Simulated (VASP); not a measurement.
The system is Pd.

```
Pd
1.0
     0.00000    1.94000    1.94000
     1.94000    0.00000    1.94000
     1.94000    1.94000    0.00000
Pd
1
Direct
  0.00000 0.00000 0.00000
```

| Property | Result |
| --- | --- |
| Program | VASP 6.6.1 |
| Task | relaxation of cell and atoms |
| Functional | LDA |
| Potentials or basis | VASP PAW LDA potentials, release 64 (Pd) |
| Cutoff | 500 eV |
| k mesh | 18 × 18 × 18 |
| Occupations | gaussian, width 0.1 eV |
| Spin | no spin polarisation |

At the start: pressure -6.4 GPa; volume 14.60 Å³/atom.

Task: Where does the relaxation end?

Result: Over 4 steps the energy falls by 9.0 meV/atom and the volume is 14.16 Å³/atom (-3.0 %); space group Fm-3m (No. 225, to 0.1 Å) before and after.

The path:
```
step  energy change (eV)  largest force (eV/Å)  pressure (GPa)  volume (Å³)
   1              0.0000                0.0000           -6.36        14.60
   2              0.0226                0.0000           14.29        13.41
   3             -0.0090                0.0000           -0.12        14.17
   4             -0.0090                0.0000            0.01        14.16
```

Final structure:
```
Pd
1.0
     0.00000    1.92026    1.92026
     1.92026    0.00000    1.92026
     1.92026    1.92026    0.00000
Pd
1
Direct
  0.00000 0.00000 0.00000
```

The LDA cell relaxation behind this took 85 s of wall time on one MPI rank of Intel Xeon 8259CL. Launch command: `mpirun -np 1 vasp_std > vasp.out`. The host was shared with other jobs.
